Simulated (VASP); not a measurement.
Write the native input for VASP 6.6.1 that does the following.

| Item | Value |
| --- | --- |
| Task | relaxation of cell and atoms |
| Functional | PBEsol |
| Potentials or basis | VASP PAW PBE potentials, release 64 (Pd) |
| Cutoff | 500 eV |
| k mesh | 14 × 14 × 14 |
| Occupations | fermi-dirac, width 0.1 eV |
| Spin | no spin polarisation |
| Dipole correction | no |
| Further INCAR settings | ALGO = Normal; EDIFF = 1e-07; IBRION = 2; EDIFFG = -0.002; NSW = 100; ISIF = 3 |

The structure of Pd lies in POSCAR:

```
Pd
1.0
    1.9465000000      1.9465000000      0.0000000000
   -1.9465000000      1.9465000000      0.0000000000
    0.0000000000      1.9465000000      1.9465000000
Pd
1
Direct
    0.0000000000      0.0000000000      0.0000000000
```

One way to write it, as run:

INCAR

```
SYSTEM = Pd
ALGO = Normal
EDIFF = 1E-7
EDIFFG = -0.002
ENCUT = 500
GGA = PS
GGA_COMPAT = .FALSE.
IBRION = 2
ISIF = 3
ISMEAR = -1
LASPH = .TRUE.
LCHARG = .FALSE.
LREAL = .FALSE.
LWAVE = .FALSE.
NELM = 120
NELMIN = 4
NSW = 100
PREC = Accurate
SIGMA = 0.1
```

KPOINTS

```
k-points
0
G
  14 14 14
  0 0 0
```

Potentials or basis: VASP PAW PBE potentials, release 64 (Pd).

Launch:

```bash
$ cat potpaw_PBE.64/Pd/POTCAR > POTCAR
$ mpirun -np 1 vasp_std > vasp.out
```

It gave:

| Quantity | Value |
| --- | --- |
| Relaxed volume | 14.57 Å³/atom |
| Relaxed cell | a = 2.741 Å, b = 2.741 Å, c = 2.741 Å, α = 60.00°, β = 60.00°, γ = 90.00° |
| Space group after relaxing (to 0.1 Å) | Fm-3m (No. 225) |
| Energy gained by relaxing | 1.4 meV/atom |
| Ionic steps | 3 |
| Pressure after relaxing | 0.0 GPa |
| Band gap on the k mesh | zero (bands 5 and 6 overlap by 1.63 eV) |

Caveat: the PAW data sets were made with another functional, which shifts forces and pressure a little.

Wall time 22 s on 1 thread of Intel Xeon 8481C (shared host), peak memory 0.14 GiB.
